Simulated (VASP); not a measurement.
A run of VASP 6.6.1:

The input POSCAR:

```
ZrB2
1.0
    3.1712186820      0.0000000000      0.0000000000
   -1.5856093410      2.7463559396      0.0000000000
    0.0000000000      0.0000000000      3.5419291061
Zr B
1 2
Direct
    0.0000000000      0.0000000000      0.0000000000
    0.3333333333      0.6666666667      0.5000000000
    0.6666666667      0.3333333333      0.5000000000
```

Contents of INCAR.step1:

```
PREC     = Accurate       # precision mode
ENCUT    = 520            # plane-wave cutoff, eV
EDIFF    = 1E-6           # SCF threshold, eV
ISMEAR   = 0              # smearing method
SIGMA    = 0.05           # smearing width, eV
LREAL    = False          # projectors in reciprocal space
LASPH    = True           # aspherical terms in the spheres
NELM     = 150            # most SCF steps
ALGO     = Normal         # electronic algorithm
ISIF     = 2              # what is computed and relaxed
LWAVE    = False          # write WAVECAR
LCHARG   = True           # write CHGCAR
MAGMOM   = 0 0 0 0 0 0 0 0 0 # initial moments
LSORBIT  = True           # spin-orbit coupling
GGA_COMPAT= False        
LORBMOM  = True         
LMAXMIX  = 4              # l up to which the mixer works
GGA      = PE             # functional
NBANDS   = 31             # bands
```

The input KPOINTS.step1:

```
Automatic mesh
0
Gamma
  12 12 10
```

INCAR.step2

```
PREC     = Accurate       # precision mode
ENCUT    = 520            # plane-wave cutoff, eV
EDIFF    = 1E-6           # SCF threshold, eV
ISMEAR   = -5             # smearing method
SIGMA    = 0.05           # smearing width, eV
LREAL    = False          # projectors in reciprocal space
LASPH    = True           # aspherical terms in the spheres
NELM     = 150            # most SCF steps
ALGO     = Normal         # electronic algorithm
ISIF     = 2              # what is computed and relaxed
LWAVE    = False          # write WAVECAR
LCHARG   = False          # write CHGCAR
MAGMOM   = 0 0 0 0 0 0 0 0 0 # initial moments
LORBIT   = 10             # projections on sites
LSORBIT  = True           # spin-orbit coupling
GGA_COMPAT= False        
LORBMOM  = True         
LMAXMIX  = 4              # l up to which the mixer works
GGA      = PE             # functional
NBANDS   = 31             # bands
NEDOS    = 2001           # points of the DOS
ICHARG   = 11             # starting density
```

KPOINTS.step2

```
Automatic mesh
0
Gamma
  18 18 15
```

Potentials or basis: VASP PAW PBE potentials, release 64 (Zr_sv, B).

Run with:

```console
$ cat potpaw_PBE.64/Zr_sv/POTCAR potpaw_PBE.64/B/POTCAR > POTCAR
$ cp INCAR.step1 INCAR
$ cp KPOINTS.step1 KPOINTS
$ mpirun -np 1 vasp_ncl > vasp.out
$ cp INCAR.step2 INCAR
$ cp KPOINTS.step2 KPOINTS
$ mpirun -np 1 vasp_ncl > vasp.out
```

Hardware: 1 thread of Intel Xeon 6975P-C, on a shared host.

**Question.** How long does it take, and how much memory?

**Answer.** It took 7.4 min on 1 thread of Intel Xeon 6975P-C, on a shared host, peak memory 0.5 GiB. Counts: k points 296.
